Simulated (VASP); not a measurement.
# SiBF (Pmmm) in VASP: notebook

The runs below take SiBF through relaxation of cell and atoms, with PBE.

Program: VASP 6.6.1. These are calculated values, not measurements. Logs are shortened: lines on timing, memory, paths and dates and some standing lists are left out, and cuts for length are marked.

**1. The cell of the first run**

Symmetry: Pmmm, No. 47, orthorhombic system. The conventional cell has a = 2.436 Å, b = 3.359 Å, c = 4.759 Å, α = 90.00°, β = 90.00°, γ = 90.00°. Within 2.2 Å of Si (site symmetry mmm) lie 2 F at 1.68 Å and 4 B at 2.07 Å. B (site symmetry mmm) has 2 F at 1.22 Å within 1.6 Å. Within 1.6 Å of F (site symmetry mmm) lie 2 B at 1.22 Å.

The cell was generated, and may not be a known phase.

**2. Relaxation of cell and atoms, PBE**

Contents of INCAR:

```
SYSTEM = SiBF
PREC = Accurate
ENCUT = 1350
EDIFF = 1E-7
ISMEAR = 0
SIGMA = 0.1
LREAL = .False.
LASPH = .True.
NELM = 120
ALGO = Normal
ISIF = 3
LWAVE = .False.
LCHARG = .False.
GGA = PE
IBRION = 2
NSW = 90
EDIFFG = -0.04
GGA_COMPAT = .False.
NELMIN = 4
```

Contents of KPOINTS:

```
regular mesh
0
Gamma
  8 6 4
  0 0 0
```

Contents of POSCAR:

```
SiBF
1.0
    2.4355821600      0.0000000000      0.0000000000
    0.0000000000      3.3593380000      0.0000000000
    0.0000000000      0.0000000000      4.7585269100
Si B F
1 1 1
Direct
    0.0000000000      0.5000000000      0.0000000000
    0.5000000000      0.0000000000      0.0000000000
    0.0000000000      0.0000000000      0.0000000000
```

Potentials or basis: VASP PAW PBE potentials, release 64 (Si, B_h, F_h).

The run is started by

```
$ cat potpaw_PBE.64/Si/POTCAR potpaw_PBE.64/B_h/POTCAR potpaw_PBE.64/F_h/POTCAR > POTCAR
$ mpirun -np 1 vasp_std > vasp.out
```

OUTCAR:

```text
SYSTEM = SiBF
   PREC = Accurate
   ENCUT = 1350
   EDIFF = 1E-7
   ISMEAR = 0
   LREAL = .False.
   LASPH = .True.
   NELM = 120
   ISIF = 3
   GGA = PE
   IBRION = 2
   NSW = 90
   EDIFFG = -0.04
   NELMIN = 4

 ion  position               nearest neighbor table
   1  0.000  0.500  0.000-   3 1.68   3 1.68   2 2.07   2 2.07   2 2.07   2 2.07
   2  0.500  0.000  0.000-   3 1.22   3 1.22   1 2.07   1 2.07   1 2.07   1 2.07
   3  0.000  0.000  0.000-   2 1.22   2 1.22   1 1.68   1 1.68

  LATTYP: Found a simple orthorhombic cell.
 ALAT       =     2.4355821600
 B/A-ratio  =     1.3792751709
 C/A-ratio  =     1.9537533934

  Lattice vectors:

 A1 = (   2.4355821600,   0.0000000000,   0.0000000000)
 A2 = (   0.0000000000,   3.3593380000,   0.0000000000)
 A3 = (   0.0000000000,   0.0000000000,   4.7585269100)

Analysis of symmetry for initial positions (statically):
=====================================================================
 Subroutine PRICEL returns:
 Original cell was already a primitive cell.

 Routine SETGRP: Setting up the symmetry group for a
 simple orthorhombic supercell.

 Subroutine GETGRP returns: Found  8 space group operations
 (whereof  8 operations were pure point group operations)
 out of a pool of  8 trial point group operations.

The static configuration has the point symmetry D_2h.

Analysis of symmetry for dynamics (positions and initial velocities):
=====================================================================
 Subroutine PRICEL returns:
 Original cell was already a primitive cell.

 Routine SETGRP: Setting up the symmetry group for a
 simple orthorhombic supercell.

 Subroutine GETGRP returns: Found  8 space group operations
 (whereof  8 operations were pure point group operations)
 out of a pool of  8 trial point group operations.

The dynamic configuration has the point symmetry D_2h.

 Subroutine INISYM returns: Found  8 space group operations
 (whereof  8 operations are pure point group operations),
 and found     1 'primitive' translations

----------------------------------------------------------------------------------------

                                     Primitive cell

  volume of cell :      38.9340

  direct lattice vectors                    reciprocal lattice vectors
     2.435582160  0.000000000  0.000000000     0.410579457  0.000000000  0.000000000
     0.000000000  3.359338000  0.000000000     0.000000000  0.297677697  0.000000000
     0.000000000  0.000000000  4.758526910     0.000000000  0.000000000  0.210149069

  length of vectors
     2.435582160  3.359338000  4.758526910     0.410579457  0.297677697  0.210149069

  position of ions in fractional coordinates (direct lattice)
     0.000000000  0.500000000  0.000000000
     0.500000000  0.000000000  0.000000000
     0.000000000  0.000000000  0.000000000

  ion indices of the primitive-cell ions
   primitive index   ion index
                 1           1
                 2           2
                 3           3

----------------------------------------------------------------------------------------

 KPOINTS: regular mesh

Automatic generation of k-mesh.
 Grid dimensions read from file:
 generate k-points for:    8    6    4

 Generating k-lattice:

  Cartesian coordinates                     Fractional coordinates (reciprocal lattice)
     0.051322432  0.000000000  0.000000000     0.125000000  0.000000000  0.000000000
     0.000000000  0.049612950  0.000000000     0.000000000  0.166666667  0.000000000
     0.000000000  0.000000000  0.052537267     0.000000000  0.000000000  0.250000000

  Length of vectors
     0.051322432  0.049612950  0.052537267

  Shift w.r.t. Gamma in fractional coordinates (k-lattice)
     0.000000000  0.000000000  0.000000000

 Subroutine IBZKPT returns following result:
 ===========================================

 Found     60 irreducible k-points:

 Following reciprocal coordinates:
            Coordinates               Weight
  0.000000  0.000000  0.000000      1.000000
  0.125000  0.000000  0.000000      2.000000
  0.250000  0.000000  0.000000      2.000000
  0.375000  0.000000  0.000000      2.000000
  0.500000  0.000000  0.000000      1.000000
  0.000000  0.166667  0.000000      2.000000
[... 16 lines left out ...]
  0.250000  0.000000  0.250000      4.000000
  0.375000  0.000000  0.250000      4.000000
 [... further k-points ...]
   k-points           NKPTS =     60   k-points in BZ     NKDIM =     60   number of bands    NBANDS=     11
   number of dos      NEDOS =    301   number of ions     NIONS =      3
   total plane-waves  NPLWV =  72000
   dimension x,y,z NGX =    30 NGY =   40 NGZ =   60
   dimension x,y,z NGXF=    60 NGYF=   80 NGZF=  120
   ions per type =               1   1   1
   NGX,Y,Z   is equivalent  to a cutoff of  20.48, 19.80, 20.96 a.u.
   NGXF,Y,Z  is equivalent  to a cutoff of  40.95, 39.59, 41.92 a.u.
 SYSTEM =  SiBF
   PREC   = accura    normal or accurate (medium, high low for compatibility)
   ISTART =      0    job   : 0-new  1-cont  2-samecut
   ICHARG =      2    charge: 1-file 2-atom 10-const
   ISPIN  =      1    spin polarized calculation?
   LNONCOLLINEAR =      F non collinear calculations
   LSORBIT =      F    spin-orbit coupling
   LASPH  =      T    aspherical Exc in radial PAW
   ENCUT  = 1350.0 eV  99.22 Ry    9.96 a.u.   7.30 10.06 14.26*2*pi/ulx,y,z
   NELM   =    120;   NELMIN=  4; NELMDL= -5     # of ELM steps
   EDIFF  = 0.1E-06   stopping-criterion for ELM
   LREAL  =      F    real-space projection
   EDIFFG = -.4E-01   stopping-criterion for IOM
   NSW    =     90    number of steps for IOM
   IBRION =      2    ionic relax: 0-MD 1-quasi-New 2-CG
   NFREE  =      1    steps in history (QN), initial steepest desc. (CG)
   ISIF   =      3    stress and relaxation
   ISYM   =      2    0-nonsym 1-usesym 2-fastsym
   POTIM  = 0.5000    time-step for ionic-motion
   TEBEG  =    0.0;   TEEND  =   0.0 temperature during run
   PSTRESS=    0.0 pullay stress
   NELECT =      14.0000    total number of electrons
   NUPDOWN=      -1.0000    fix difference up-down
   EMIN   =  10.00;   EMAX   =-10.00  energy-range for DOS
   EFERMI =   0.00;   METHOD = LEGACY
   ISMEAR =     0;   SIGMA  =   0.10  broadening in eV -4-tet -1-fermi 0-gaus
   EFERMI_NEDOS =   21; number of points for ismear=-14 and -15
   IALGO  =     38    algorithm
   IMIX   =      4    mixing-type and parameters
     AMIX     =   0.40;   BMIX     =  1.00
     AMIX_MAG =   1.60;   BMIX_MAG =  1.00
  volume/ion in A,a.u.               =      12.98        87.58
  Fermi-wavevector in a.u.,A,eV,Ry     =   1.164147  2.199919 18.439137  1.355238
  Thomas-Fermi vector in A             =   2.300688
   LORBIT       =      0    0 simple, 1 ext, 2 COOP (PROOUT), +10 PAW based schemes
   GGA     = PE    functional components
   LHFCALC =     F    Hartree Fock is set to
   AEXX    =    0.0000 exact exchange contribution
   IVDW    =     0    specifies the selected vdW correction
   LEPSILON=     F    determine dielectric tensor
   LRPA    =     F    only Hartree local field effects (RPA)
 conjugate gradient relaxation of ions
 non-spin polarized calculation
 Gauss-broadening in eV      SIGMA  =   0.10
  energy-cutoff  :     1350.00
  volume of cell :       38.93
 maximum number of plane-waves:      4416
 NGX is ok and might be reduce to    30

--------------------------------------- Ionic step        1  -------------------------------------------

 number of electron      14.0000001 magnetization

 Free energy of the ion-electron system (eV)
  ---------------------------------------------------
  ext. energy  EPLUGINS =         0.00000000
  ---------------------------------------------------
  free energy    TOTEN  =         0.05304268 eV

  energy without entropy =        0.05948293  energy(sigma->0) =        0.05626280

------------------------ aborting loop because EDIFF is reached ----------------------------------------

  FORCE on cell =-STRESS in cart. coord.  units (eV):
  Direction    XX          YY          ZZ          XY          YZ          ZX
  --------------------------------------------------------------------------------------
  -------------------------------------------------------------------------------------
  Total       40.0476171     36.8902432     -0.2003757      0.0000000      0.0000000      0.0000000
  in kB     1648.0039421   1518.0744973     -8.2456829      0.0000000      0.0000000      0.0000000
  external PRESSURE =    1052.6109188 kB  Pullay stress =       0.0000000 kB
[... 1462 lines left out ...]
 k-point    24 :       0.3750    0.0000    0.2500
  band No.  band energies     occupation
      1     -21.2709      2.00000
      2      -4.5827      2.00000
      3      -3.9160      2.00000
      4      -2.9615      2.00000
      5      -0.8647      2.00000
      6       1.4126      2.00000
      7       6.2579      0.00000
      8       6.2833      0.00000
      9       7.4696      0.00000
     10       8.7760      0.00000
     11       9.4763      0.00000

 [... further k-points ...]

[... ionic steps 4 to 31 ...]

--------------------------------------- Ionic step       32  -------------------------------------------

 number of electron      13.9999999 magnetization

------------------------ aborting loop because EDIFF is reached ----------------------------------------

  FORCE on cell =-STRESS in cart. coord.  units (eV):
  Direction    XX          YY          ZZ          XY          YZ          ZX
  --------------------------------------------------------------------------------------
  -------------------------------------------------------------------------------------
  Total       -0.3435760     -0.1869074     -0.2702312     -0.0000000      0.0000000      0.0000000
  in kB      -15.6671880     -8.5230454    -12.3226381     -0.0000000      0.0000000      0.0000000
  external PRESSURE =     -12.1709572 kB  Pullay stress =       0.0000000 kB
[... 59 lines left out ...]
  energy  without entropy=      -11.9877456039  energy(sigma->0) =      -11.99024599

--------------------------------------- Ionic step       34  -------------------------------------------

 number of electron      13.9999998 magnetization

 Free energy of the ion-electron system (eV)
  ---------------------------------------------------
  ext. energy  EPLUGINS =         0.00000000
  ---------------------------------------------------
  free energy    TOTEN  =       -11.99313462 eV

  energy without entropy =      -11.98853047  energy(sigma->0) =      -11.99083255

 E-fermi :   7.0919     XC(G=0): -10.7494

 val. band max:        7.0813960913   @ k =   0.0000   0.3333   0.5000
 cond. band min:       7.1135790189   @ k =   0.5000   0.1667   0.5000
 fundamental gap:      0.0321829277
 Fermi energy:         7.0918661197

 k-point     1 :       0.0000    0.0000    0.0000
  band No.  band energies     occupation
      1     -20.1899      2.00000
      2      -3.6440      2.00000
      3      -3.3606      2.00000
      4      -3.1892      2.00000
      5       1.5468      2.00000
      6       1.9149      2.00000
      7       6.6254      2.00000
      8       7.2535      0.02225
      9      12.4270      0.00000
     10      12.5512      0.00000
     11      14.3113      0.00000
[... 352 lines left out ...]
  FREE ENERGIE OF THE ION-ELECTRON SYSTEM (eV)
  ---------------------------------------------------
  free  energy   TOTEN  =       -11.9931346186 eV

  energy  without entropy=      -11.9885304741  energy(sigma->0) =      -11.99083255

 reached required accuracy - stopping structural energy minimisation
```

Run time: 21 min. Hardware: 1 thread of AMD EPYC 9R45 (Zen 5), shared host; peak memory 0.35 GiB.

Results:

```yaml
Free_energy: -11.9931 eV
Relaxed_volume: 11.57 Å³/atom
Relaxed_cell: a = 3.659 Å, b = 4.200 Å, c = 2.258 Å, α = 90.00°, β = 90.00°, γ = 90.00°
Space_group_after_relaxing_to_0.1_Å: Pmmm (No. 47)
Pressure_after_relaxing: 0.0 GPa
Band_gap_on_the_k_mesh: zero (bands 7 and 8 overlap by 1.91 eV)
```

Final structure:
```cif
data_structure
_symmetry_space_group_name_H-M 'P 1'
_symmetry_Int_Tables_number 1
_cell_length_a 3.6587
_cell_length_b 4.2000
_cell_length_c 2.2581
_cell_angle_alpha 90.000
_cell_angle_beta 90.000
_cell_angle_gamma 90.000
_cell_volume 34.70
loop_
_atom_site_label
_atom_site_type_symbol
_atom_site_fract_x
_atom_site_fract_y
_atom_site_fract_z
_atom_site_occupancy
Si1 Si 0.00000 0.50000 0.00000 1
B1 B 0.50000 0.00000 0.00000 1
F1 F 0.00000 0.00000 0.00000 1
```

Caveat: a cell axis changed by over 15 % at a fixed basis, so the end point is rough.

**3. Relaxation of cell and atoms, PBE**

This run uses another cell than the first one, of 12.32 Å³/atom.

Contents of INCAR:

```
SYSTEM = SiBF
  PREC = Accurate
  ENCUT = 1350
  EDIFF = 1E-7
  ISMEAR = 0
  SIGMA = 0.1
  LREAL = .FALSE.
  LASPH = .TRUE.
  NELM = 120
  ALGO = Normal
  ISIF = 3
  LWAVE = .FALSE.
  LCHARG = .FALSE.
  GGA = PE
  IBRION = 2
  NSW = 90
  EDIFFG = -0.04
  GGA_COMPAT = .FALSE.
  NELMIN = 4
```

Contents of KPOINTS:

```
regular mesh
0
G
  8 4 4
  0 0 0
```

Contents of POSCAR:

```
SiBF
1.0
    2.2564678691      0.0000000000      0.0000000000
    0.0000000000      3.9839664867      0.0000000000
    0.0000000000      0.0000000000      4.1104742435
Si B F
1 1 1
Direct
    0.0000000000      0.5000000000      0.0000000000
    0.0000000000      0.0000000000      0.5000000000
    0.0000000000      0.0000000000      0.0000000000
```

Potentials or basis: VASP PAW PBE potentials, release 64 (Si, B_h, F_h).

The run is started by

```
$ cat potpaw_PBE.64/Si/POTCAR potpaw_PBE.64/B_h/POTCAR potpaw_PBE.64/F_h/POTCAR > POTCAR
$ mpirun -np 1 vasp_std > vasp.out
```

Run time: 5.8 min. Hardware: 1 thread of Intel Xeon Platinum 8259CL at 2.50GHz (Skylake/Cascade Lake), shared host; peak memory 0.31 GiB.

Results (log left out):

```
Free energy                           : -12.0225 eV
Relaxed volume                        : 12.47 Å³/atom
Relaxed cell                          : a = 2.220 Å, b = 3.956 Å, c = 4.259 Å, α = 90.00°, β = 90.00°, γ = 90.00°
Space group after relaxing (to 0.1 Å) : Pmmm (No. 47)
Energy gained by relaxing             : 3.5 meV/atom
Ionic steps                           : 10
Pressure after relaxing               : 0.2 GPa
Band gap on the k mesh                : zero (bands 7 and 8 overlap by 2.11 eV)
```

Stress tensor (GPa, compression positive):
```
0.07 0.00 0.00
0.00 0.22 0.00
0.00 0.00 0.32
```

The path:
```tsv
step	energy change (eV)	largest force (eV/Å)	pressure (GPa)	volume (Å³)
1	0.0000	0.0000	-0.30	36.95
2	-0.0067	0.0000	0.51	36.82
3	-0.0069	0.0000	0.65	36.80
4	-0.0069	0.0000	0.68	36.79
5	-0.0082	0.0000	0.14	37.06
6	-0.0086	0.0000	-0.38	37.33
7	-0.0096	0.0000	-0.29	37.38
8	-0.0103	0.0000	-0.12	37.45
9	-0.0103	0.0000	-0.12	37.45
10	-0.0106	0.0000	0.20	37.41
```

Final structure:
```
Si B F
1.0
     2.22007    0.00000    0.00000
     0.00000    3.95575    0.00000
     0.00000    0.00000    4.25931
Si B F
1 1 1
Direct
  0.00000 0.50000 0.00000
  0.00000 0.00000 0.50000
  0.00000 0.00000 0.00000
```

Levels at points of the mesh, in eV from the Fermi level:
```csv
k point,band 4,band 5,band 6,band 7,band 8,band 9,band 10,band 11
"(0.00, 0.00, 0.00)",-9.33,-6.62,-4.71,-0.99,-0.25,4.02,5.52,5.82
"(0.50, 0.00, 0.00)",-7.76,-3.71,-3.19,-2.00,0.83,3.42,3.72,5.24
"(0.00, 0.50, 0.00)",-7.44,-5.56,-4.70,-1.87,-1.00,1.41,2.56,9.54
"(0.50, 0.50, 0.00)",-7.69,-4.85,-2.20,-1.22,-0.28,3.88,4.72,5.40
"(0.00, 0.00, 0.50)",-9.71,-4.80,-4.70,-0.88,-0.63,0.48,4.43,9.85
"(0.50, 0.00, 0.50)",-8.05,-3.42,-3.08,-1.57,-0.52,3.05,4.37,5.46
"(0.00, 0.50, 0.50)",-5.19,-5.15,-4.70,-4.27,-1.29,3.08,3.78,9.00
"(0.50, 0.50, 0.50)",-7.92,-4.69,-2.72,0.19,0.41,1.12,3.10,4.10
```

Caveat: the k points lie up to 0.40 Å⁻¹ apart in the final cell, too coarse for converged energies and pressures of a metal.

The gap in the log of VASP goes by the Fermi energy; the results here count the filled bands.